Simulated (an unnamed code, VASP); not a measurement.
Two plane-wave programs on MoPt2

INCAR

```
SYSTEM = MoPt2
ALGO = Normal ; EDIFF = 1E-8
ENCUT = 430 ; GGA_COMPAT = .FALSE.
ISIF = 2 ; ISMEAR = -1
LASPH = .TRUE. ; LCHARG = .FALSE.
LEFG = .TRUE. ; LREAL = .FALSE.
LWAVE = .FALSE. ; NBANDS = 32
NELM = 120 ; PREC = Accurate
SIGMA = 0.05
```

Contents of KPOINTS:

```
k-points
0
G
  13 13 13
  0 0 0
```

POSCAR

```
MoPt2
1.0
   -1.3740000000      1.9575000000      4.1190000000
    1.3740000000     -1.9575000000      4.1190000000
    1.3740000000      1.9575000000     -4.1190000000
Mo Pt
1 2
Direct
    0.0000000000      0.0000000000      0.0000000000
    0.6470000000      0.6470000000      0.0000000000
    0.3530000000      0.3530000000      0.0000000000
```

Input for the unnamed code:

```yaml
crystal:
  lattice:
    - [-1.374, 1.9575, 4.119]
    - [1.374, -1.9575, 4.119]
    - [1.374, 1.9575, -4.119]
  atoms:
    - { symbol: Mo, position: [0.0, 0.0, 0.0] }
    - { symbol: Pt, position: [0.647, 0.647, 0.0] }
    - { symbol: Pt, position: [0.353, 0.353, 0.0] }
kpoints:
  mp_grid: { grid: [13, 13, 13] }
scf:
  occupations: { method: fermi_dirac, width: 0.05 }
hamiltonian:
  xc: lda
  pseudopotentials: { kind: paw }
output:
  forces: true
  stress: true
  eigenvalues: true
  efg: { contact_densities: true }
  populations: true
  write_density: true
  write_potential: true
  elf: true
  volumetric_format: npy
```

Change from the starting cell: shortest bond scaled by 1, PAW files.

Alike in both runs: task electric field gradients; functional LDA; k mesh 13 × 13 × 13; occupations fermi-dirac, width 0.05 eV; no spin polarisation.

|  | VASP | unnamed code |
| --- | --- | --- |
| version | VASP 6.6.1 | unnamed code |
| potentials or method | VASP PAW LDA potentials, release 64 (Mo_sv, Pt_sv_GW) | PAW with the unnamed code's default frozen-core files, scalar-relativistic |
| plane-wave cutoff (eV) | 430 | 420 |
| valence electrons in the cell | 50 | 50 |

|  | VASP | unnamed code | unnamed code less VASP |
| --- | --- | --- | --- |
| rms of the force components (eV/Å) | 2.267 | 2.241 | -0.0261 |
| size of Vzz on the site where it differs most (V/Å²) | 111.3 | 89.1 | -22.18 |

LDA's correlation is that of Perdew and Zunger in VASP and of Perdew and Wang (1992) in the unnamed code. Atom by atom the forces differ by 0.026 eV/Å (rms over components). One of these differences is far larger than is usual between the two programs; its cause wasn't traced.

Spin-orbit coupling is off throughout.

Cost of the runs:

- unnamed code: 31 s of wall time on 1 thread of an Arm Neoverse V1, started by `dft run input.yaml --threads 1 --pin off --max-ram 3072MiB --backend cpu --events-out ev --progress --plain --runs-dir out`.

Each time is that of a single run on a shared host, so it is rough. A run may also have computed things that aren't shown. The unnamed code was a development build.
